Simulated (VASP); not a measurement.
# TiSi2 (Immm) in VASP: a series of runs, part 3 of 3

VASP 6.6.1. Earlier steps stand in the parts before.

**6. Single point, PBEsol (14.45 Å³/atom)**

This run uses another cell than the first one, of 14.45 Å³/atom.

File INCAR:

```
SYSTEM = TiSi2
  ALGO = Normal
  EDIFF = 1E-7
  ENCUT = 520
  GGA = PS
  ISIF = 2
  ISMEAR = -1
  LASPH = .True.
  LCHARG = .True.
  LELF = .True.
  LREAL = .False.
  LVHAR = .True.
  LWAVE = .False.
  NBANDS = 17
  NELM = 100
  PREC = Accurate
  SIGMA = 0.05
```

File KPOINTS:

```
k-points
0
Gamma
  12 12 12
  0 0 0
```

File POSCAR:

```
TiSi2
1.0
   -1.4826264035      1.7234689397      4.2399784024
    1.4826264035     -1.7234689397      4.2399784024
    1.4826264035      1.7234689397     -4.2399784024
Ti Si
1 2
Direct
    0.0000000000      0.0000000000      0.0000000000
    0.6700780000      0.6700780000      0.0000000000
    0.3299220000      0.3299220000      0.0000000000
```

Potentials or basis: VASP PAW PBE potentials, release 64 (Ti_sv, Si).

Run with:

```bash
$ cat potpaw_PBE.64/Ti_sv/POTCAR potpaw_PBE.64/Si/POTCAR > POTCAR
$ mpirun -np 1 vasp_std > vasp.out
```

OUTCAR:

```text
SYSTEM = TiSi2
   EDIFF = 1E-7
   ENCUT = 520
   GGA = PS
   ISIF = 2
   ISMEAR = -1
   LASPH = .True.
   LREAL = .False.
   NELM = 100
   PREC = Accurate

 ion  position               nearest neighbor table
   1  0.000  0.000  0.000-   2 2.69   2 2.69   2 2.69   3 2.69   2 2.69   3 2.69   3 2.69   3 2.69
                             2 2.80   3 2.80
   2  0.670  0.670  0.000-   3 2.65   3 2.65   3 2.65   3 2.65   1 2.69   1 2.69   1 2.69   1 2.69
                             1 2.80   3 2.88
   3  0.330  0.330  0.000-   2 2.65   2 2.65   2 2.65   2 2.65   1 2.69   1 2.69   1 2.69   1 2.69
                             1 2.80   2 2.88

  LATTYP: Found a body centered orthorhombic cell.
 ALAT       =     2.9652528070
 B/A-ratio  =     1.1624431722
 C/A-ratio  =     2.8597753233

  Lattice vectors:

 A1 = (  -1.4826264035,   1.7234689397,   4.2399784024)
 A2 = (   1.4826264035,  -1.7234689397,   4.2399784024)
 A3 = (   1.4826264035,   1.7234689397,  -4.2399784024)

Analysis of symmetry for initial positions (statically):
=====================================================================
 Subroutine PRICEL returns:
 Original cell was already a primitive cell.
[... 172 lines left out ...]

 val. band max:        9.6742028411   @ k =   0.5000   0.5000   0.3333
 cond. band min:       9.6766943305   @ k =   0.5000   0.1667  -0.0000
 fundamental gap:      0.0024914894
 Fermi energy:         9.6753459744

 k-point     1 :       0.0000    0.0000    0.0000
  band No.  band energies     occupation
      1     -46.4102      2.00000
      2     -22.8372      2.00000
      3     -22.8168      2.00000
      4     -22.5726      2.00000
      5      -2.7395      2.00000
      6       5.0143      2.00000
[... 457 lines left out ...]
      4     -22.6480      2.00000
      5      -0.5773      2.00000
      6       2.6091      2.00000
[... 9 lines left out ...]
     16      14.7667      0.00000
     17      17.3202      0.00000

 [... further k-points ...]

------------------------ aborting loop because EDIFF is reached ----------------------------------------

  FORCE on cell =-STRESS in cart. coord.  units (eV):
  Direction    XX          YY          ZZ          XY          YZ          ZX
  --------------------------------------------------------------------------------------
  -------------------------------------------------------------------------------------
  Total       -1.4140713     -1.6788833     -1.8157343     -0.0000000      0.0000000      0.0000000
  in kB      -52.2784950    -62.0686464    -67.1280540     -0.0000000      0.0000000      0.0000000
  external PRESSURE =     -60.4917318 kB  Pullay stress =       0.0000000 kB

 VOLUME and BASIS-vectors are now :
 -----------------------------------------------------------------------------
  energy-cutoff  :      520.00
  volume of cell :       43.34
      direct lattice vectors                 reciprocal lattice vectors
    -1.482626404  1.723468940  4.239978402     0.000000000  0.290112568  0.117925129
     1.482626404 -1.723468940  4.239978402     0.337239374  0.000000000  0.117925129
     1.482626404  1.723468940 -4.239978402     0.337239374  0.290112568  0.000000000

 POSITION                                       TOTAL-FORCE (eV/Angst)
 -----------------------------------------------------------------------------------
      0.00000      0.00000      0.00000         0.000000     -0.000000      0.000000
      0.00000      0.00000      5.68223        -0.000000      0.000000     -0.080222
      0.00000      0.00000      2.79772        -0.000000     -0.000000      0.080222
 -----------------------------------------------------------------------------------
    total drift:                               -0.000000      0.000000     -0.000000

  FREE ENERGIE OF THE ION-ELECTRON SYSTEM (eV)
  ---------------------------------------------------
  free  energy   TOTEN  =       -21.3084944594 eV

  energy  without entropy=      -21.2970166067  energy(sigma->0) =      -21.30275553
```

It took 3.8 min on 1 thread of AMD EPYC 9R45 (Zen 5), shared host; peak memory 0.32 GiB.

Results:

```yaml
Free_energy: -21.3085 eV
Pressure: -6.0 GPa
Largest_force: 0.080 eV/Å
Band_gap_on_the_k_mesh: zero (bands 10 and 11 overlap by 2.28 eV)
```

Forces in eV/Å, atoms in the order of the input:
```
Ti   0.000  0.000  0.000
Si   0.000  0.000 -0.080
Si   0.000  0.000  0.080
```

Levels at points of the mesh, in eV from the Fermi level:
| k point | band 7 | band 8 | band 9 | band 10 | band 11 | band 12 | band 13 | band 14 |
| --- | --- | --- | --- | --- | --- | --- | --- | --- |
| (0.00, 0.00, 0.00) | -4.14 | -2.11 | -0.60 | 0.74 | 2.00 | 2.35 | 3.08 | 3.67 |
| (0.50, 0.00, 0.00) | -4.27 | -3.72 | -0.67 | 0.93 | 2.00 | 2.51 | 3.41 | 3.97 |
| (0.00, 0.50, 0.00) | -3.55 | -3.35 | -0.91 | -0.42 | 0.96 | 2.75 | 3.27 | 3.92 |
| (0.50, 0.50, 0.00) | -4.97 | -4.68 | -2.84 | -1.27 | -0.64 | 2.66 | 2.82 | 3.06 |
| (0.50, 0.50, 0.50) | -1.28 | -1.22 | -0.33 | 0.44 | 1.92 | 2.40 | 2.42 | 3.61 |

Caveat: the cell stands under tension; the PAW data sets were made with another functional, which shifts forces and pressure a little.

**7. Overview**

```tsv
task	level	cell	k mesh	cutoff (eV)	smearing	gap on the mesh (eV)	pressure (GPa)	largest force (eV/Å)
relaxation of cell and atoms	BLYP	relaxed from a = 4.779 Å, angles 144.1, 138.0, 56.4°, 3 atoms	12 × 12 × 12	600	fermi-dirac 0.05 eV	none	0.0	-
single point	PBEsol	a = 4.779 Å, angles 144.1, 138.0, 56.4°, 3 atoms	7 × 7 × 7	520	fermi-dirac 0.03 eV	none	-3.3	0.03
single point	PBEsol	a = 4.715 Å, angles 144.1, 138.0, 56.4°, 3 atoms	12 × 12 × 12	520	fermi-dirac 0.05 eV	none	2.4	0.04
single point	PBEsol	a = 4.747 Å, angles 144.1, 138.0, 56.4°, 3 atoms	12 × 12 × 12	520	fermi-dirac 0.05 eV	none	-0.7	0.05
single point	PBEsol	a = 4.811 Å, angles 144.1, 138.0, 56.4°, 3 atoms	12 × 12 × 12	520	fermi-dirac 0.05 eV	none	-6.0	0.08
```

Alike in all rows: potentials or basis VASP PAW PBE potentials, release 64 (Ti_sv, Si); no spin polarisation.

Caveats: the PAW data sets were made with another functional, which shifts forces and pressure a little; the cell stands under tension (at least some runs).

Total energies depend on the potentials used, so only differences within one code and one set of settings carry meaning.

The gap in the log of VASP goes by the Fermi energy; the results here count the filled bands.